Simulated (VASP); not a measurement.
Here is a VASP 6.6.1 calculation.

Contents of INCAR:

```
PREC = Accurate
ENCUT = 500
EDIFF = 1E-6
ISMEAR = 0
SIGMA = 0.2
LREAL = F
LASPH = T
NELM = 200
ALGO = Normal
ISIF = 2
LWAVE = F
LCHARG = T
GGA = PE
LELF = T
LVHAR = T
NBANDS = 38
GGA_COMPAT = F
LMAXMIX = 6
```

File KPOINTS:

```
regular mesh
0
Gamma
  4 4 2
```

File POSCAR:

```
SmTa3Cl2
1.0
    4.6130579282      0.0000000028      0.0000000000
   -2.3065289665      3.9950253535      0.0000000000
    0.0000000000      0.0000000000      7.8379140724
Sm Ta Cl
1 3 2
Direct
    0.0000000000      0.0000000000      0.0000000000
    0.3333333333      0.6666666667      0.5846793012
    0.6666666667      0.3333333333      0.4153206988
    0.0000000000      0.0000000000      0.5000000000
    0.3333333333      0.6666666667      0.1009140410
    0.6666666667      0.3333333333      0.8990859590
```

Potentials or basis: VASP PAW PBE potentials, release 64 (Sm_3, Ta_pv, Cl), 4f in core.

The run is started by

```sh
$ cat potpaw_PBE.64/Sm_3/POTCAR potpaw_PBE.64/Ta_pv/POTCAR potpaw_PBE.64/Cl/POTCAR > POTCAR
$ mpirun -np 1 vasp_std > vasp.out
```

**Question.** What does it give for the pressure?

**Answer.** -0.3 GPa.

**Question.** What does it give for the largest force?

**Answer.** 0.031 eV/Å.

Forces on the atoms (eV/Å):
```
Sm   0.000  0.000  0.000
Ta   0.000  0.000  0.014
Ta   0.000  0.000 -0.014
Ta   0.000  0.000  0.000
Cl   0.000  0.000 -0.031
Cl   0.000  0.000  0.031
```

Caveat: the k points lie up to 0.40 Å⁻¹ apart, too coarse for converged energies and pressures of a metal; spin-orbit coupling is left out, which moves the levels of the heavy elements; the 4f electrons are frozen in the core, so they carry no moment and show no levels; the run has no spin polarisation. Spin polarisation is off, so any magnetic state and its effect on volume and gap are missing.

The PBE single point behind this (6 atoms in its input) took 46 s on one MPI rank of Intel Xeon Platinum 8259CL (Skylake/Cascade Lake). The host was shared with other jobs, which can slow a run.
